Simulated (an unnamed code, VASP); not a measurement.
# ZnSe: VASP beside the unnamed code

The input INCAR:

```
SYSTEM = ZnSe
PREC = Accurate
ENCUT = 400
EDIFF = 1E-6
ISMEAR = 0
SIGMA = 0.02
LREAL = .False.
LASPH = .True.
NELM = 120
ALGO = Normal
ISIF = 2
LWAVE = .False.
LCHARG = .False.
LDIPOL = .True.
IDIPOL = 3
DIPOL = 0.5 0.5 0.500
GGA = PE
IVDW = 12
NBANDS = 16
ISYM = 0
GGA_COMPAT = .False.
NELMDL = -8
```

File KPOINTS:

```
Automatic mesh
0
Gamma
  9 9 1
  0 0 0
```

File POSCAR:

```
ZnSe
1.0
    3.8110000000      0.0000000000      0.0000000000
   -1.9055000000      3.3004228138      0.0000000000
    0.0000000000      0.0000000000     28.0000000000
Zn Se
1 1
Direct
    0.3333333333      0.6666666667      0.5178571429
    0.6666666667      0.3333333333      0.4821428571
```

Input for the unnamed code:

```yaml
crystal:
  lattice:
    - [3.811, 0.0, 0.0]
    - [-1.9055, 3.3004228138, 0.0]
    - [0.0, 0.0, 28.0]
  atoms:
    - { symbol: Zn, position: [0.3333333333, 0.6666666667, 0.5178571429] }
    - { symbol: Se, position: [0.6666666667, 0.3333333333, 0.4821428571] }
  periodic: [true, true, false]
  symmetry: { detect: false }
kpoints:
  mp_grid: { grid: [9, 9, 1] }
hamiltonian:
  xc: pbe
  pseudopotentials: { kind: paw, paw: { folder: soft_1 } }
  dispersion: d3bj
scf:
  occupations: { method: gaussian, width: 0.02 }
output:
  forces: true
  eigenvalues: true
  stress: true
```

Alike in both runs: task single point; functional PBE; dispersion D3(BJ); k mesh 9 × 9 × 1; occupations gaussian, width 0.02 eV; no spin polarisation.

|  | VASP | unnamed code |
| --- | --- | --- |
| version | VASP 6.6.1 | unnamed code |
| potentials or method | VASP PAW PBE potentials, release 64 (Zn, Se) | scalar-relativistic, plane waves, PAW |
| plane-wave cutoff (eV) | 400 | 420 |
| valence electrons in the cell | 18 | 28 |

|  | VASP | unnamed code | unnamed code less VASP |
| --- | --- | --- | --- |
| gap on the k mesh at the Fermi level (eV) | 1.17 | 1.18 | +0.006 |
| rms of the force components (eV/Å) | 0.734 | 0.745 | +0.0117 |

Atom by atom the forces differ by 0.012 eV/Å (rms over components). VASP's potentials hold 18 valence electrons a cell and the unnamed code's 28, so a difference there can come from the potentials and not from the codes.

Run times:

- unnamed code: 19 s of wall time on 1 thread of an Intel Xeon Platinum 8488C (Sapphire Rapids), started by `dft run input.yaml --threads 1 --pin off --max-ram 3072MiB --backend cpu --events-out ev --progress --plain --runs-dir out`.

Each run was timed once on a shared host, so it is rough. A run may also have computed things that aren't shown. The unnamed code was a development build. These times show the scale of the cost.
